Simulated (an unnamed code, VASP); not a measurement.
## Two plane-wave programs on Mo

INCAR

```
SYSTEM = Mo
PREC = Accurate
ENCUT = 500
EDIFF = 1E-7
ISMEAR = 0
SIGMA = 0.1
LREAL = .False.
LASPH = .True.
NELM = 120
ALGO = Normal
ISIF = 3
LWAVE = .False.
LCHARG = .False.
GGA = PE
IBRION = 2
NSW = 100
EDIFFG = -0.002
GGA_COMPAT = .False.
NELMIN = 4
```

The input KPOINTS:

```
Automatic mesh
0
Gamma
  18 18 18
  0 0 0
```

File POSCAR:

```
Mo
1.0
   -1.5816435785      1.5816435785      1.5816435785
    1.5816435785     -1.5816435785      1.5816435785
    1.5816435785      1.5816435785     -1.5816435785
Mo
1
Direct
    0.0000000000      0.0000000000      0.0000000000
```

Input for the unnamed code:

```yaml
crystal:
  lattice:
    - [-1.5816435785, 1.5816435785, 1.5816435785]
    - [1.5816435785, -1.5816435785, 1.5816435785]
    - [1.5816435785, 1.5816435785, -1.5816435785]
  atoms:
    - { symbol: Mo, position: [0.0, 0.0, 0.0] }
basis:
  ecutwfc: 420
kpoints:
  mp_grid: { grid: [18, 18, 18] }
hamiltonian:
  xc: pbe
  pseudopotentials: { kind: paw, paw: { folder: soft_1 } }
scf:
  occupations: { method: gaussian, width: 0.1 }
output:
  forces: true
  stress: true
  eigenvalues: true
relax:
  adjacent_minimum: "off"
  f_tol: 0.002
  max_steps: 80
  cell: { stress_tol: 0.02 }
```

Alike in both runs: task relaxation of cell and atoms; functional PBE; k mesh 18 × 18 × 18; occupations gaussian, width 0.1 eV; no spin polarisation.

```csv
,VASP,unnamed code
version,VASP 6.6.1,unnamed code
potentials or method,"VASP PAW PBE potentials, release 64 (Mo_sv)","scalar-relativistic, plane waves, PAW"
plane-wave cutoff (eV),500,420
valence electrons in the cell,14,14
```

```csv
,VASP,unnamed code,unnamed code less VASP
"gap on the k mesh at the Fermi level, each at its own relaxed structure (eV)",none,none,-
relaxed volume (Å³/atom),15.82,15.78,-0.031
relaxed length of the cell vector where the two differ most in proportion (Å),2.739,2.737,-0.0018
```

A gap of «none» marks a metal or a gap that the smearing closes.

Cost of the runs:

|  | unnamed code | VASP |
| --- | --- | --- |
| wall time | 2.3 s | not given |
| run on | 6 threads | 1 core |
| processor | Intel Xeon Platinum 8259CL (Skylake/Cascade Lake) | Intel Xeon 8259CL |
| launch command | `dft run input.yaml --threads 6 --pin off --max-ram 18432MiB --backend cpu --events-out ev --progress --plain --runs-dir out` | `mpirun -np 1 vasp_std > vasp.out` |

Each time is that of a single run on a host shared with other jobs, which can slow it. The unnamed code's time covers its whole relaxation, of 4 steps. The unnamed code was a development build.
